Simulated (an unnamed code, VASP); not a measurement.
**One calculation of Al4GaRu2, two programs**

```xyz
7
Lattice="-0.2246 -0.0002 4.3847 3.3671 -3.7601 -0.0032 3.3677 3.7606 -0.0035" Properties=species:S:1:pos:R:3 pbc="T T T"
Al    4.3883    2.3713    1.1183
Al    2.1219   -2.3710    3.2597
Al    2.1226    2.3710    3.2594
Al    4.3875   -2.3706    1.1186
Ga    3.3674    0.0003   -0.0034
Ru    5.5867    0.0004    1.0602
Ru    0.9235    0.0000    3.3178
```

Change from the starting cell: cell x1, atoms moved at random (sigma 0.1 Å) and cell strained at random (1.5 %), then relaxed without symmetry.

Alike in both runs: functional PBE; k mesh 6 × 4 × 4; occupations gaussian, width 0.2 eV; no spin polarisation.

The unnamed code relaxed the structure, and its values are those at the end. VASP's run is a single point on that final structure, the one shown.

```csv
,VASP,unnamed code
version,VASP 6.6.1,unnamed code
potentials or method,"VASP PAW PBE potentials, release 64 (Al, Ga_d, Ru_pv)","scalar-relativistic, plane waves, PAW"
plane-wave cutoff (eV),520,420
valence electrons in the cell,53,57
```

```tsv
	VASP	unnamed code	unnamed code less VASP
gap on the k mesh at the Fermi level (eV)	none	none	-
pressure (GPa)	0.0	0.0	-0.01
rms of the force components (eV/Å)	0.005	0.004	-0.0016
```

A gap of «none» marks a metal or a gap that the smearing closes. VASP's potentials hold 53 valence electrons a cell and the unnamed code's 57, so a difference there can come from the potentials and not from the codes.

Cost of the runs:

- unnamed code: 179 s of wall time on 1 thread of an Arm Neoverse V1, started by `dft run input.yaml --threads 1 --pin off --max-ram 2560MiB --backend cpu --events-out ev --progress --plain --runs-dir out`.

Each time is that of a single run on a host shared with other jobs, which can slow it. The unnamed code's time covers its whole relaxation, of 7 steps. The unnamed code was a development build. These times show the scale of the cost.
